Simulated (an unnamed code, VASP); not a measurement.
**One calculation of RbCl, two programs**

File POSCAR:

```
RbCl
1.0
    0.0000000000      3.3058128222      3.3058128222
    3.3058128222      0.0000000000      3.3058128222
    3.3058128222      3.3058128222      0.0000000000
Rb Cl
1 1
Direct
    0.0000000000      0.0000000000      0.0000000000
    0.5000000000      0.5000000000      0.5000000000
```

File INCAR.step1:

```
ALGO     = Normal         # electronic algorithm
EDIFF    = 1E-5           # SCF threshold, eV
ENCUT    = 400            # plane-wave cutoff, eV
GGA      = PE             # functional
GGA_COMPAT= F            
ISIF     = 2              # what is computed and relaxed
ISMEAR   = 0              # smearing method
LASPH    = T              # aspherical terms in the spheres
LREAL    = F              # projectors in reciprocal space
LWAVE    = T              # write WAVECAR
NBANDS   = 15             # bands
NELM     = 120            # most SCF steps
PREC     = Accurate       # precision mode
SIGMA    = 0.01           # smearing width, eV
```

Contents of INCAR.step2:

```
ALGO     = Normal         # electronic algorithm
EDIFF    = 1E-6           # SCF threshold, eV
ENCUT    = 400            # plane-wave cutoff, eV
GGA      = PE             # functional
GGA_COMPAT= F            
HFSCREEN = 0.2079         # screening, 1/A
ISIF     = 2              # what is computed and relaxed
ISMEAR   = 0              # smearing method
ISTART   = 1            
LASPH    = T              # aspherical terms in the spheres
LCHARG   = T              # write CHGCAR
LELF     = T              # ELF
LHFCALC  = T              # exact exchange
LREAL    = F              # projectors in reciprocal space
LVHAR    = T            
LWAVE    = F              # write WAVECAR
NBANDS   = 15             # bands
NELM     = 120            # most SCF steps
PREC     = Accurate       # precision mode
PRECFOCK = Normal       
SIGMA    = 0.01           # smearing width, eV
```

Contents of KPOINTS:

```
k-points
0
Gamma
  4 4 4
```

Input for the unnamed code:

```yaml
crystal:
  lattice:
    - [0.0, 3.3058128222, 3.3058128222]
    - [3.3058128222, 0.0, 3.3058128222]
    - [3.3058128222, 3.3058128222, 0.0]
  atoms:
    - { symbol: Rb, position: [0.0, 0.0, 0.0] }
    - { symbol: Cl, position: [0.5, 0.5, 0.5] }
kpoints:
  mp_grid: { grid: [4, 4, 4] }
  band_path:
    path:
      - [0.0, 0.0, 0.0]
      - [0.5, 0.0, 0.5]
      - [0.625, 0.25, 0.625]
      - [0.375, 0.375, 0.75]
      - [0.5, 0.5, 0.5]
      - [0.5, 0.25, 0.75]
    npoints: 1
hamiltonian:
  xc: hse06
scf:
  occupations: { method: fixed }
  n_extra_bands: 4
output:
  forces: true
  stress: true
  eigenvalues: true
```

Alike in both runs: task single point; functional HSE06; k mesh 4 × 4 × 4; no spin polarisation.

|  | VASP | unnamed code |
| --- | --- | --- |
| version | VASP 6.6.1 | unnamed code |
| potentials or method | VASP PAW PBE potentials, release 64 (Rb_sv, Cl) | plane waves, PAW |
| plane-wave cutoff (eV) | 400 | 420 |
| occupations | gaussian, width 0.01 eV | fixed |
| valence electrons in the cell | 16 | 16 |

|  | VASP | unnamed code | unnamed code less VASP |
| --- | --- | --- | --- |
| gap on the k mesh at the Fermi level (eV) | 6.25 | 6.25 | +0.002 |
| pressure (GPa) | 0.3 | 0.3 | 0.00 |

The unnamed code's warnings: stress exchange threshold loose, stress scf threshold loose.

Time and hardware:

- unnamed code: 16 s of wall time on 2 threads of an AMD EPYC 7R13 (Zen 3), started by `dft run input.yaml --threads 2 --pin off --max-ram 2211MiB --backend cpu --events-out ev --progress --plain --runs-dir out`.

Each run was timed once on a host shared with other jobs, which can slow it. A time includes anything else that the run computed. The unnamed code was a development build. These times show the scale of the cost.
